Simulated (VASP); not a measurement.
A run of VASP 6.6.1 is set up as follows.

Contents of INCAR:

```
SYSTEM = Ti
PREC = Accurate
ENCUT = 520
EDIFF = 1E-7
ISMEAR = 0
SIGMA = 0.15
LREAL = .FALSE.
LASPH = .TRUE.
NELM = 60
ALGO = Fast
ISIF = 2
LWAVE = .FALSE.
LCHARG = .FALSE.
GGA = PE
NBANDS = 12
```

File KPOINTS:

```
Automatic mesh
0
G
  18 18 18
  0 0 0
```

File POSCAR:

```
Ti
1.0
    0.0000000000      2.1997685429      2.0558584513
    2.1997685429      0.0000000000      2.0558584513
    2.1997685429      2.1997685429      0.0000000000
Ti
1
Direct
    0.0000000000      0.0000000000      0.0000000000
```

Potentials or basis: VASP PAW PBE potentials, release 64 (Ti_sv).

Run with:

```bash
$ cat potpaw_PBE.64/Ti_sv/POTCAR > POTCAR
$ mpirun -np 1 vasp_std > vasp.out
```

Problem. Estimate the pressure.

Solution. -11.5 GPa.

Problem. Estimate the band gap on the k mesh.

Solution. Zero (bands 6 and 7 overlap by 1.15 eV).

Stress tensor (GPa, compression positive):
```
-12.15   0.00   0.00
  0.00 -12.15   0.00
  0.00   0.00 -10.18
```

Caveat: the cell differs from its parent crystal (normal strain along x +0.0700, normal strain along y +0.0700); the cell stands under tension.

The PBE single point behind this took 1.9 min (wall time) on one MPI rank of Intel Xeon Platinum 8488C (Sapphire Rapids). The host was shared with other jobs, which can slow a run.
